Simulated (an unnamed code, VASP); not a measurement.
**Nb2SnAs4 in VASP and in the unnamed code**

File POSCAR:

```
Nb2SnAs4
1.0
    5.7255354602      0.0000000000      0.0000000000
    0.0000000000      5.7255354602      0.0000000000
    0.0000000000      0.0000000000      5.4535858511
Nb Sn As
2 1 4
Direct
    0.0000000000      0.5000000000      0.0000000000
    0.5000000000      0.0000000000      0.0000000000
    0.0000000000      0.0000000000      0.0000000000
    0.2794004830      0.7205995170      0.2788526383
    0.7205995170      0.7205995170      0.7211473617
    0.2794004830      0.2794004830      0.7211473617
    0.7205995170      0.2794004830      0.2788526383
```

INCAR.step1

```
  ALGO = Normal
  EDIFF = 1E-4
  ENCUT = 520
  GGA = PE
  ISMEAR = -1
  LASPH = True
  LCHARG = False
  LREAL = False
  LWAVE = True
  NBANDS = 39
  NELM = 60
  PREC = Accurate
  SIGMA = 0.03
```

The input INCAR.step2:

```
  ALGO = Normal
  BPARAM = 11.95
  CPARAM = 0.0093
  EDIFF = 1E-7
  ENCUT = 520
  ISIF = 2
  ISMEAR = -1
  ISTART = 1
  IVDW_NL = 2
  LASPH = True
  LCHARG = True
  LELF = True
  LMIXTAU = True
  LREAL = False
  LUSE_VDW = True
  LVHAR = True
  LWAVE = False
  METAGGA = R2SCAN
  NBANDS = 39
  NELM = 60
  PREC = Accurate
  SIGMA = 0.03
```

Contents of KPOINTS:

```
k-points
0
Gamma
  6 6 6
```

Input for the unnamed code:

```yaml
crystal:
  lattice:
    - [5.7255354602, 0.0, 0.0]
    - [0.0, 5.7255354602, 0.0]
    - [0.0, 0.0, 5.4535858511]
  atoms:
    - { symbol: Nb, position: [0.0, 0.5, 0.0] }
    - { symbol: Nb, position: [0.5, 0.0, 0.0] }
    - { symbol: Sn, position: [0.0, 0.0, 0.0] }
    - { symbol: As, position: [0.279400483, 0.720599517, 0.2788526383] }
    - { symbol: As, position: [0.720599517, 0.720599517, 0.7211473617] }
    - { symbol: As, position: [0.279400483, 0.279400483, 0.7211473617] }
    - { symbol: As, position: [0.720599517, 0.279400483, 0.2788526383] }
kpoints:
  mp_grid: { grid: [6, 6, 6] }
  band_path:
    path:
      - [0.0, 0.0, 0.0]
      - [0.0, 0.5, 0.0]
      - [0.5, 0.5, 0.0]
      - [0.0, 0.0, 0.5]
      - [0.0, 0.5, 0.5]
      - [0.5, 0.5, 0.5]
    npoints: 1
hamiltonian:
  xc: r2scan
  dispersion: rvv10
scf:
  occupations: { method: fermi_dirac, width: 0.03 }
  n_extra_bands: 5
output:
  forces: true
  stress: true
  eigenvalues: true
  write_density: true
  write_potential: true
  elf: true
  volumetric_format: npy
```

Alike in both runs: task single point; functional r2SCAN; dispersion rVV10; k mesh 6 × 6 × 6; occupations fermi-dirac, width 0.03 eV; no spin polarisation.

|  | VASP | unnamed code |
| --- | --- | --- |
| version | VASP 6.6.1 | unnamed code |
| potentials or method | VASP PAW PBE potentials, release 64 (Nb_sv, Sn_d, As) | plane waves, PAW |
| plane-wave cutoff (eV) | 520 | 500 |
| valence electrons in the cell | 60 | 100 |

```tsv
	VASP	unnamed code	unnamed code less VASP
pressure (GPa)	0.1	0.0	-0.12
traceless stress, the component that is largest in VASP (GPa)	0.31	0.33	+0.019
rms of the force components (eV/Å)	0.021	0.026	+0.0052
```

VASP's potentials were made for PBE, not for r2SCAN. Atom by atom the forces differ by 0.010 eV/Å (rms over components). VASP's potentials hold 60 valence electrons a cell and the unnamed code's 100, so a difference there can come from the potentials and not from the codes.

Cost of the runs:

|  | VASP | unnamed code |
| --- | --- | --- |
| wall time | not given | 38 s |
| run on | 1 core | 4 threads |
| processor | Intel Xeon 6975P-C (Granite Rapids) | Arm Neoverse V1 |
| launch command | `mpirun -np 1 vasp_std > vasp.out` | `dft run input.yaml --threads 4 --pin off --max-ram 4608MiB --backend cpu --events-out ev --progress --plain --runs-dir out` |

Each run was timed once on a host shared with other jobs, which can slow it. A run may also have computed things that aren't shown. The unnamed code was a development build.
